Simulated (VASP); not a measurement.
**CsCl: single point with r2SCAN**

CsCl:

```
CELL_PARAMETERS angstrom
0.00000 3.90564 3.90564
4.06069 0.00000 3.90564
4.06069 3.90564 0.00000
ATOMIC_POSITIONS crystal
Cs 0.00000 0.00000 0.00000
Cl 0.25000 0.25000 0.25000
```

This cell differs from its parent crystal: uniaxial x strain +4.0%.

```json
{
 "Program": "VASP 6.6.1",
 "Task": "single point",
 "Functional": "r2SCAN",
 "Potentials or basis": "VASP PAW PBE potentials, release 64 (Cs_sv, Cl)",
 "Cutoff": "550 eV",
 "k mesh": "6 × 6 × 6",
 "Occupations": "gaussian, width 0.01 eV",
 "Spin": "no spin polarisation"
}
```

```yaml
Pressure: -0.4 GPa
Band_gap_on_the_k_mesh: 4.88 eV (least direct gap 5.08 eV)
```

Levels at points of the mesh, in eV from the valence-band top:
```tsv
k point	band 5	band 6	band 7	band 8	band 9	band 10	band 11	band 12
(0.00, 0.00, 0.00)	-6.20	-0.20	-0.20	-0.20	4.88	8.20	8.45	8.83
(0.50, 0.00, 0.00)	-6.22	-0.17	-0.12	-0.11	6.59	7.27	7.96	8.07
(0.50, 0.50, 0.00)	-6.17	-0.32	-0.01	0.00	6.52	6.76	9.29	9.37
(0.00, 0.50, 0.50)	-6.15	-0.33	0.00	0.00	6.46	6.70	9.26	9.33
```

Wall time 13 min on 1 thread of AMD EPYC 7R13, with other jobs on the host, peak memory 0.33 GiB.

Caveat: the cell differs from its parent crystal (uniaxial x strain +4.0%); the PAW data sets were made with another functional, which shifts forces and pressure a little; spin-orbit coupling is left out, which moves the levels of the heavy elements. A k mesh can miss the band edges.
